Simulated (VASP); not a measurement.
Runs of VASP 6.6.1 on MnS. The structure is that of space group F-43m (No. 216), or close to it. The cells are those of the table. 

```csv
cell,gap on the mesh (eV),pressure (GPa)
"a = 3.543 Å, angles 60.0°, 2 atoms",none,-2.3
"a = 3.566 Å, angles 60.0°, 2 atoms",none,(a)
"a = 3.496 Å, angles 60.0°, 2 atoms",none,3.1
"a = 3.472 Å, angles 60.0°, 2 atoms",none,6.3
```

Alike in all rows: task single point; level PBE; potentials or basis VASP PAW PBE potentials, release 64 (Mn_pv, S); no spin polarisation; k mesh 10 × 10 × 10; cutoff (eV) 520; smearing gaussian 0.05 eV.

Estimate the missing entries.

(a) -4.6.

Caveats: the run has no spin polarisation; semilocal functionals often make such compounds metallic where correlation or magnetic order opens a gap, which also shifts bond lengths; the cell stands under pressure (at least some runs); the cell stands under tension (at least some runs).

A gap of «none» marks levels without a gap at the run's occupations.

Cost: 4 timed runs behind this (PBE single point; inputs of 2 atoms) needed 22 to 24 s of wall time each, on one MPI rank of Intel Xeon Platinum 8259CL (Skylake/Cascade Lake). Launch command: `mpirun -np 1 vasp_std > vasp.out`. The hosts were shared with other jobs.
